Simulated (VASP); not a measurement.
# NaSrI3 in VASP: notebook, part 2 of 3

VASP 6.6.1. Earlier steps stand in the parts before.

## 3. Single point, HSE06 (epitaxial xy strain +2.0%)

File POSCAR:

```
NaSrI3
1.0
    6.5256425328      0.0000000000      0.0000000000
    0.0000000000      6.5256425328      0.0000000000
    0.0000000000      0.0000000000      6.3679466142
Na Sr I
1 1 3
Direct
    0.0000000000      0.0000000000      0.0000000000
    0.5000000000      0.5000000000      0.5000000000
    0.5000000000      0.5000000000      0.0000000000
    0.5000000000      0.0000000000      0.5000000000
    0.0000000000      0.5000000000      0.5000000000
```

File INCAR.step1:

```
ALGO     = Normal         # electronic algorithm
EDIFF    = 1E-5           # SCF threshold, eV
ENCUT    = 520            # plane-wave cutoff, eV
GGA      = PE             # functional
ISIF     = 2              # what is computed and relaxed
ISMEAR   = 0              # smearing method
LASPH    = True           # aspherical terms in the spheres
LREAL    = False          # projectors in reciprocal space
LWAVE    = True           # write WAVECAR
NBANDS   = 27             # bands
NELM     = 100            # most SCF steps
PREC     = Accurate       # precision mode
SIGMA    = 0.01           # smearing width, eV
```

File INCAR.step2:

```
ALGO     = Normal         # electronic algorithm
EDIFF    = 1E-7           # SCF threshold, eV
ENCUT    = 520            # plane-wave cutoff, eV
GGA      = PE             # functional
HFSCREEN = 0.2079         # screening, 1/A
ISIF     = 2              # what is computed and relaxed
ISMEAR   = 0              # smearing method
ISTART   = 1            
LASPH    = True           # aspherical terms in the spheres
LCHARG   = True           # write CHGCAR
LELF     = True           # ELF
LHFCALC  = True           # exact exchange
LREAL    = False          # projectors in reciprocal space
LVHAR    = True         
LWAVE    = False          # write WAVECAR
NBANDS   = 27             # bands
NELM     = 100            # most SCF steps
PREC     = Accurate       # precision mode
PRECFOCK = Fast         
SIGMA    = 0.01           # smearing width, eV
```

File KPOINTS:

```
k-points
0
Gamma
  2 2 2
```

Potentials or basis: VASP PAW PBE potentials, release 64 (Na_pv, Sr_sv, I).

The run is started by

```
$ cat potpaw_PBE.64/Na_pv/POTCAR potpaw_PBE.64/Sr_sv/POTCAR potpaw_PBE.64/I/POTCAR > POTCAR
$ cp INCAR.step1 INCAR
$ mpirun -np 1 vasp_std > vasp.out
$ cp INCAR.step2 INCAR
$ mpirun -np 1 vasp_std > vasp.out
```

OUTCAR:

```text
EDIFF = 1E-7
   ENCUT = 520
   GGA = PE
   HFSCREEN = 0.2079
   ISIF = 2
   ISMEAR = 0
   ISTART = 1
   LASPH = True
   LHFCALC = True
   LREAL = False
   NELM = 100
   PREC = Accurate
   PRECFOCK = Fast

 ion  position               nearest neighbor table
   1  0.000  0.000  0.000-
   2  0.500  0.500  0.500-   3 3.18   3 3.18   5 3.26   4 3.26   4 3.26   5 3.26
   3  0.500  0.500  0.000-   2 3.18   2 3.18
   4  0.500  0.000  0.500-   2 3.26   2 3.26
   5  0.000  0.500  0.500-   2 3.26   2 3.26

  LATTYP: Found a simple tetragonal cell.
 ALAT       =     6.5256425328
 C/A-ratio  =     0.9758344228

  Lattice vectors:

 A1 = (   6.5256425328,   0.0000000000,   0.0000000000)
 A2 = (   0.0000000000,   6.5256425328,   0.0000000000)
 A3 = (   0.0000000000,   0.0000000000,   6.3679466142)

Analysis of symmetry for initial positions (statically):
=====================================================================
 Subroutine PRICEL returns:
 Original cell was already a primitive cell.

 Routine SETGRP: Setting up the symmetry group for a
 simple tetragonal supercell.

 Subroutine GETGRP returns: Found 16 space group operations
 (whereof 16 operations were pure point group operations)
 out of a pool of 16 trial point group operations.

The static configuration has the point symmetry D_4h.

Analysis of symmetry for dynamics (positions and initial velocities):
=====================================================================
 Subroutine PRICEL returns:
 Original cell was already a primitive cell.

 Routine SETGRP: Setting up the symmetry group for a
 simple tetragonal supercell.

 Subroutine GETGRP returns: Found 16 space group operations
 (whereof 16 operations were pure point group operations)
 out of a pool of 16 trial point group operations.

The dynamic configuration has the point symmetry D_4h.

 Subroutine INISYM returns: Found 16 space group operations
 (whereof 16 operations are pure point group operations),
 and found     1 'primitive' translations

----------------------------------------------------------------------------------------

                                     Primitive cell

  volume of cell :     271.1727

  direct lattice vectors                    reciprocal lattice vectors
     6.525642533  0.000000000  0.000000000     0.153241615  0.000000000  0.000000000
     0.000000000  6.525642533  0.000000000     0.000000000  0.153241615  0.000000000
     0.000000000  0.000000000  6.367946614     0.000000000  0.000000000  0.157036492

  length of vectors
     6.525642533  6.525642533  6.367946614     0.153241615  0.153241615  0.157036492

  position of ions in fractional coordinates (direct lattice)
     0.000000000  0.000000000  0.000000000
     0.500000000  0.500000000  0.500000000
     0.500000000  0.500000000  0.000000000
     0.500000000  0.000000000  0.500000000
     0.000000000  0.500000000  0.500000000

  ion indices of the primitive-cell ions
   primitive index   ion index
                 1           1
                 2           2
                 3           3
                 4           4
                 5           5

[... 31 lines left out ...]
  0.000000  0.000000  0.500000      1.000000
  0.500000  0.000000  0.500000      2.000000
  0.500000  0.500000  0.500000      1.000000
   k-points           NKPTS =      6   k-points in BZ     NKDIM =      8   number of bands    NBANDS=     27
   number of dos      NEDOS =    301   number of ions     NIONS =      5
   total plane-waves  NPLWV = 120000
   dimension x,y,z NGX =    50 NGY =   50 NGZ =   48
   dimension x,y,z NGXF=   100 NGYF=  100 NGZF=   96
   ions per type =               1   1   3
   NGX,Y,Z   is equivalent  to a cutoff of  12.74, 12.74, 12.53 a.u.
   NGXF,Y,Z  is equivalent  to a cutoff of  25.48, 25.48, 25.06 a.u.
 SYSTEM =  unknown system
   PREC   = accura    normal or accurate (medium, high low for compatibility)
   ISTART =      1    job   : 0-new  1-cont  2-samecut
   ICHARG =      0    charge: 1-file 2-atom 10-const
   ISPIN  =      1    spin polarized calculation?
   LNONCOLLINEAR =      F non collinear calculations
   LSORBIT =      F    spin-orbit coupling
   LASPH  =      T    aspherical Exc in radial PAW
   ENCUT  =  520.0 eV  38.22 Ry    6.18 a.u.  12.13 12.13 11.84*2*pi/ulx,y,z
   NELM   =    100;   NELMIN=  2; NELMDL=  0     # of ELM steps
   EDIFF  = 0.1E-06   stopping-criterion for ELM
   LREAL  =      F    real-space projection
   EDIFFG = 0.1E-05   stopping-criterion for IOM
   NSW    =      0    number of steps for IOM
   IBRION =     -1    ionic relax: 0-MD 1-quasi-New 2-CG
   NFREE  =      0    steps in history (QN), initial steepest desc. (CG)
   ISIF   =      2    stress and relaxation
   ISYM   =      3    0-nonsym 1-usesym 2-fastsym
   POTIM  = 0.5000    time-step for ionic-motion
   TEBEG  =    0.0;   TEEND  =   0.0 temperature during run
   PSTRESS=    0.0 pullay stress
   NELECT =      38.0000    total number of electrons
   NUPDOWN=      -1.0000    fix difference up-down
   EMIN   =  10.00;   EMAX   =-10.00  energy-range for DOS
   EFERMI =   0.00;   METHOD = LEGACY
   ISMEAR =     0;   SIGMA  =   0.01  broadening in eV -4-tet -1-fermi 0-gaus
   EFERMI_NEDOS =   21; number of points for ismear=-14 and -15
   IALGO  =     38    algorithm
   IMIX   =      1    mixing-type and parameters
     AMIX     =   0.40;   BMIX     =  1.00
     AMIX_MAG =   1.60;   BMIX_MAG =  1.00
  volume/ion in A,a.u.               =      54.23       365.99
  Fermi-wavevector in a.u.,A,eV,Ry     =   0.850330  1.606890  9.837838  0.723061
  Thomas-Fermi vector in A             =   1.966290
   LORBIT       =      0    0 simple, 1 ext, 2 COOP (PROOUT), +10 PAW based schemes
   GGA     = PE    functional components
   LHFCALC =     T    Hartree Fock is set to
   PRECFOCK=fast      Normal, Fast or Accurate (Low or Medium for compatibility)
   ENCUT4O =  -1.0   cutoff for four orbital integrals eV
   NKREDX  =     1    reduce k-point grid by
   NKREDY  =     1    reduce k-point grid by
   NKREDZ  =     1    reduce k-point grid by
   AEXX    =    0.2500 exact exchange contribution
   HFSCREEN=    0.2079 screening length (either q_TF or 0.3 A-1)
   HFSCREENC=   0.2079 screening length for correlation (either q_TF or 0.3 A-1)
   ENCUTFOCK=  -1.0 apply spherical cutoff to Coloumb kernel
   IVDW    =     0    specifies the selected vdW correction
   LEPSILON=     F    determine dielectric tensor
   LRPA    =     F    only Hartree local field effects (RPA)
 non-spin polarized calculation
 Gauss-broadening in eV      SIGMA  =   0.01
  energy-cutoff  :      520.00
  volume of cell :      271.17
 maximum number of plane-waves:      7336
 NGX is ok and might be reduce to    50

 number of electron      38.0000006 magnetization

 Free energy of the ion-electron system (eV)
  ---------------------------------------------------
  ext. energy  EPLUGINS =         0.00000000
  ---------------------------------------------------
  free energy    TOTEN  =       -16.41116525 eV

  energy without entropy =      -16.41116525  energy(sigma->0) =      -16.41116525

 E-fermi :  -0.9324     XC(G=0):  -5.4231

 val. band max:       -1.0709705096   @ k =   0.5000   0.5000   0.5000
 cond. band min:       2.2541634449   @ k =   0.0000   0.0000   0.0000
 fundamental gap:      3.3251339545
 Fermi energy:        -0.9324089328

 k-point     1 :       0.0000    0.0000    0.0000
  band No.  band energies     occupation
      1     -37.5580      2.00000
      2     -28.4655      2.00000
      3     -28.4655      2.00000
      4     -28.4651      2.00000
      5     -18.3364      2.00000
      6     -18.3191      2.00000
[... 169 lines left out ...]
     26       6.2170      0.00000
     27       6.5206      0.00000

------------------------ aborting loop because EDIFF is reached ----------------------------------------

  FORCE on cell =-STRESS in cart. coord.  units (eV):
  Direction    XX          YY          ZZ          XY          YZ          ZX
  --------------------------------------------------------------------------------------
  -------------------------------------------------------------------------------------
  Total       -0.8289743     -0.8289743      0.3135386      0.0000000      0.0000000      0.0000000
  in kB       -4.8978520     -4.8978520      1.8524891      0.0000000      0.0000000      0.0000000
  external PRESSURE =      -2.6477383 kB  Pullay stress =       0.0000000 kB

 VOLUME and BASIS-vectors are now :
 -----------------------------------------------------------------------------
  energy-cutoff  :      520.00
  volume of cell :      271.17
      direct lattice vectors                 reciprocal lattice vectors
     6.525642533  0.000000000  0.000000000     0.153241615  0.000000000  0.000000000
     0.000000000  6.525642533  0.000000000     0.000000000  0.153241615  0.000000000
     0.000000000  0.000000000  6.367946614     0.000000000  0.000000000  0.157036492

 POSITION                                       TOTAL-FORCE (eV/Angst)
 -----------------------------------------------------------------------------------
      0.00000      0.00000      0.00000         0.000000      0.000000      0.000000
      3.26282      3.26282      3.18397         0.000000      0.000000      0.000000
      3.26282      3.26282      0.00000         0.000000      0.000000      0.000000
      3.26282      0.00000      3.18397         0.000000      0.000000      0.000000
      0.00000      3.26282      3.18397         0.000000      0.000000      0.000000
 -----------------------------------------------------------------------------------
    total drift:                                0.000001     -0.000000     -0.000001

  FREE ENERGIE OF THE ION-ELECTRON SYSTEM (eV)
  ---------------------------------------------------
  free  energy   TOTEN  =       -16.4111652548 eV

  energy  without entropy=      -16.4111652548  energy(sigma->0) =      -16.41116525
```

Wall time 3.7 min (1 thread of AMD EPYC 9R45 (Zen 5), shared host); peak memory 0.45 GiB.

Results:

| Item | Value |
| --- | --- |
| Free energy | -16.4112 eV |
| Pressure | -0.3 GPa |
| Band gap on the k mesh | 3.33 eV (least direct gap 3.63 eV) |

Stress tensor (GPa, compression positive):
```
-0.49  0.00  0.00
 0.00 -0.49  0.00
 0.00  0.00  0.19
```

Caveat: the k points lie up to 0.49 Å⁻¹ apart; the cell differs from its parent crystal (epitaxial xy strain +2.0%); the PAW data sets were made with another functional, which shifts forces and pressure a little; spin-orbit coupling is left out, which moves the levels of the heavy elements.

## 4. Single point, r2SCAN (epitaxial xy strain +2.0%)

POSCAR is that of step 3.

File INCAR.step1:

```
SYSTEM = NaSrI3
ALGO = Normal
EDIFF = 1E-4
ENCUT = 520
GGA = PE
ISMEAR = 0
LASPH = .True.
LCHARG = .False.
LREAL = .False.
LWAVE = .True.
NBANDS = 27
NELM = 60
PREC = Accurate
SIGMA = 0.01
```

File INCAR.step2:

```
SYSTEM = NaSrI3
ALGO = Normal
EDIFF = 1E-7
ENCUT = 520
ISIF = 2
ISMEAR = 0
ISTART = 1
LASPH = .True.
LCHARG = .False.
LMIXTAU = .True.
LREAL = .False.
LWAVE = .False.
METAGGA = R2SCAN
NBANDS = 27
NELM = 60
PREC = Accurate
SIGMA = 0.01
```

File KPOINTS:

```
k-points
0
Gamma
  4 4 4
  0 0 0
```

The run is started by

```
$ cat potpaw_PBE.64/Na_pv/POTCAR potpaw_PBE.64/Sr_sv/POTCAR potpaw_PBE.64/I/POTCAR > POTCAR
$ cp INCAR.step1 INCAR
$ mpirun -np 1 vasp_std > vasp.out
$ cp INCAR.step2 INCAR
$ mpirun -np 1 vasp_std > vasp.out
```

Wall time 5 min (1 thread of AMD EPYC 9R45 (Zen 5), shared host); peak memory 0.43 GiB.

It converged, with:

- Free energy: -99.9248 eV
- Pressure: -0.4 GPa
- Band gap on the k mesh: 3.09 eV (least direct gap 3.38 eV)

Stress tensor (GPa, compression positive):
```
-0.63  0.00  0.00
 0.00 -0.63  0.00
 0.00  0.00  0.03
```

Levels at points of the mesh, in eV from the valence-band top:
| k point | band 16 | band 17 | band 18 | band 19 | band 20 | band 21 | band 22 | band 23 |
| --- | --- | --- | --- | --- | --- | --- | --- | --- |
| (0.00, 0.00, 0.00) | -0.48 | -0.30 | -0.30 | -0.29 | 3.09 | 4.71 | 4.71 | 4.72 |
| (0.50, 0.00, 0.00) | -0.77 | -0.60 | -0.36 | -0.35 | 4.15 | 4.79 | 4.99 | 5.72 |
| (0.50, 0.50, 0.00) | -0.80 | -0.75 | -0.75 | -0.04 | 4.30 | 5.87 | 5.87 | 5.93 |
| (0.00, 0.00, 0.50) | -0.84 | -0.59 | -0.37 | -0.37 | 4.23 | 4.83 | 4.94 | 5.80 |
| (0.50, 0.00, 0.50) | -0.78 | -0.77 | -0.77 | -0.01 | 4.26 | 5.90 | 5.92 | 5.96 |
| (0.50, 0.50, 0.50) | -1.26 | -0.03 | 0.00 | 0.00 | 3.56 | 6.33 | 6.33 | 6.36 |

Caveat: the cell differs from its parent crystal (epitaxial xy strain +2.0%); the PAW data sets were made with another functional, which shifts forces and pressure a little; spin-orbit coupling is left out, which moves the levels of the heavy elements.

(Continued in part 3 of 3.)
